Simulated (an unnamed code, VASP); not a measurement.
**TaN in VASP and in the unnamed code**

```xyz
2
Lattice="2.9380 -0.0294 -0.0294 -1.4944 2.5591 -0.0108 -0.0288 -0.0288 2.8830" Properties=species:S:1:pos:R:3 pbc="T T T"
Ta   -0.0314    1.6818    1.4245
N     0.0000    0.0000    0.0000
```

Change from the starting cell: equal xy, yz and zx shear strains of -2 %, PAW files.

Alike in both runs: task electric field gradients; functional LDA; k mesh 12 × 12 × 10; occupations fermi-dirac, width 0.02 eV; no spin polarisation.

|  | VASP | unnamed code |
| --- | --- | --- |
| version | VASP 6.6.1 | unnamed code |
| potentials or method | VASP PAW LDA potentials, release 64 (Ta_sv_GW, N) | PAW with the unnamed code's default frozen-core files, scalar-relativistic |
| plane-wave cutoff (eV) | 520 | 420 |
| valence electrons in the cell | 18 | 18 |

|  | VASP | unnamed code | unnamed code less VASP |
| --- | --- | --- | --- |
| rms of the force components (eV/Å) | 0.029 | 0.027 | -0.0023 |
| size of Vzz on the site where it differs most (V/Å²) | 86.8 | 90.0 | +3.17 |

LDA's correlation is that of Perdew and Zunger in VASP and of Perdew and Wang (1992) in the unnamed code. Atom by atom the forces differ by 0.003 eV/Å (rms over components).

Spin-orbit coupling is off throughout.

Cost of the runs:

- unnamed code: 14 s of wall time on 1 thread of an Arm Neoverse V2, started by `dft run input.yaml --threads 1 --pin off --max-ram 3072MiB --backend cpu --events-out ev --progress --plain --runs-dir out`.

Each time is that of a single run on a host shared with other jobs, which can slow it. A run may also have computed things that aren't shown. The unnamed code was a development build.
